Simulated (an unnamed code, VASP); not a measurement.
## Zn2SeS in VASP and in the unnamed code

```
CELL_PARAMETERS angstrom
3.68093 0.00000 0.00000
0.00000 3.68093 0.00000
0.00000 0.00000 5.67673
ATOMIC_POSITIONS crystal
Zn 0.50000 0.50000 0.00000
Zn 0.50000 0.50000 0.50000
Se 0.00000 0.00000 0.50000
S 0.00000 0.00000 0.00000
```

Alike in both runs: functional PBE; k mesh 6 × 6 × 4; occupations gaussian, width 0.1 eV; no spin polarisation.

The unnamed code relaxed the structure, and its values are those at the end. VASP's run is a single point on that final structure, the one shown.

|  | VASP | unnamed code |
| --- | --- | --- |
| version | VASP 6.6.1 | unnamed code |
| potentials or method | VASP PAW PBE potentials, release 64 (Zn, Se, S) | scalar-relativistic, plane waves, PAW |
| plane-wave cutoff (eV) | 500 | 420 |
| valence electrons in the cell | 36 | 46 |

```csv
,VASP,unnamed code,unnamed code less VASP
gap on the k mesh at the Fermi level (eV),none,none,-
pressure (GPa),0.0,-0.1,-0.12
```

A gap of «none» marks a metal or a gap that the smearing closes. With one functional, cell and mesh, what is left measures potentials, basis and numerics. VASP's potentials hold 36 valence electrons a cell and the unnamed code's 46, so a difference there can come from the potentials and not from the codes.

Cost of the runs:

- unnamed code: 9 s of wall time on 1 thread of an AMD EPYC 7R43 (Zen 3), started by `dft run input.yaml --threads 1 --pin off --max-ram 2560MiB --backend cpu --events-out ev --progress --plain --runs-dir out`.

Each run was timed once on a shared host, so it is rough. The unnamed code's time covers its whole relaxation, of 3 steps. The unnamed code was a development build.
